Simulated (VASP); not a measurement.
Crystal: Mg.

```
Mg
1.0
    -1.80000    1.80000    1.80000
     1.80000   -1.80000    1.80000
     1.80000    1.80000   -1.80000
Mg
1
Direct
  0.00000 0.00000 0.00000
```

This isn't the form of Mg at room conditions, which is hcp.

| Item | Value |
| --- | --- |
| Program | VASP 6.6.1 |
| Task | relaxation of cell and atoms |
| Functional | r2SCAN |
| Potentials or basis | VASP PAW PBE potentials, release 64 (Mg) |
| Cutoff | 660 eV |
| k mesh | 9 × 9 × 9 |
| Occupations | fermi-dirac, width 0.1 eV |
| Spin | no spin polarisation |

At the start: pressure -1.4 GPa; volume 23.33 Å³/atom.

Question: Where does the relaxation end?

Answer: Over 3 steps the energy falls by 4.2 meV/atom and the volume is 22.44 Å³/atom (-3.8 %); space group Im-3m (No. 229, to 0.1 Å) before and after.

Step by step:
```
step  energy change (eV)  largest force (eV/Å)  pressure (GPa)  volume (Å³)
   1              0.0000                0.0000           -1.43        23.33
   2             -0.0039                0.0000           -0.35        22.63
   3             -0.0042                0.0000           -0.02        22.44
```

Final structure:
```cif
data_structure
_symmetry_space_group_name_H-M 'P 1'
_symmetry_Int_Tables_number 1
_cell_length_a 3.0776
_cell_length_b 3.0776
_cell_length_c 3.0776
_cell_angle_alpha 109.471
_cell_angle_beta 109.471
_cell_angle_gamma 109.471
_cell_volume 22.44
loop_
_atom_site_label
_atom_site_type_symbol
_atom_site_fract_x
_atom_site_fract_y
_atom_site_fract_z
_atom_site_occupancy
Mg1 Mg 0.00000 0.00000 0.00000 1
```

Caveat: the PAW data sets were made with another functional, which shifts forces and pressure a little.

The r2SCAN cell relaxation behind this took 2.3 min (wall time) on one MPI rank of Intel Xeon 8259CL. Command: `mpirun -np 1 vasp_std > vasp.out`. The host was shared with other jobs.
